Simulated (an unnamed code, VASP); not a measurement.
## One calculation of Mg3Sn2N2, two programs

```
CELL_PARAMETERS angstrom
3.30000 0.00000 0.00000
-1.65000 2.85788 0.00000
0.00000 0.00000 12.92000
ATOMIC_POSITIONS crystal
Mg 0.00000 0.00000 0.00000
Mg 0.66667 0.33333 0.18600
Mg 0.33333 0.66667 0.81400
Sn 0.00000 0.00000 0.39000
Sn 0.00000 0.00000 0.61000
N 0.66667 0.33333 0.91000
N 0.33333 0.66667 0.09000
```

Alike in both runs: task relaxation of cell and atoms; functional PBE; k mesh 6 × 6 × 2; occupations gaussian, width 0.2 eV; no spin polarisation.

|  | VASP | unnamed code |
| --- | --- | --- |
| version | VASP 6.6.1 | unnamed code |
| potentials or method | VASP PAW PBE potentials, release 64 (Mg, Sn_d, N) | scalar-relativistic, plane waves, PAW |
| plane-wave cutoff (eV) | 600 | 420 |
| valence electrons in the cell | 44 | 68 |

```csv
,VASP,unnamed code,unnamed code less VASP
"gap on the k mesh at the Fermi level, each at its own relaxed structure (eV)",none,none,-
relaxed volume (Å³/atom),17.38,17.38,-0.004
relaxed length of the cell vector where the two differ most in proportion (Å),13.225,13.219,-0.0057
```

A gap of «none» marks a metal or a gap that the smearing closes. VASP's potentials hold 44 valence electrons a cell and the unnamed code's 68, so a difference there can come from the potentials and not from the codes.

The k mesh is coarse, so the values compare programs but aren't converged.

Time and hardware:

|  | VASP | unnamed code |
| --- | --- | --- |
| wall time | not given | 36 s |
| run on | 1 core | 1 thread |
| processor | Intel Xeon 6975P-C (Granite Rapids) | Intel Xeon at 2.7 GHz |
| launch command | `mpirun -np 1 vasp_std > vasp.out` | `dft run input.yaml --threads 1 --pin off --max-ram 2560MiB --backend cpu --events-out ev --progress --plain --runs-dir out` |

Each time is that of a single run on a shared host, so it is rough. The unnamed code's time covers its whole relaxation, of 6 steps. The unnamed code was a development build.
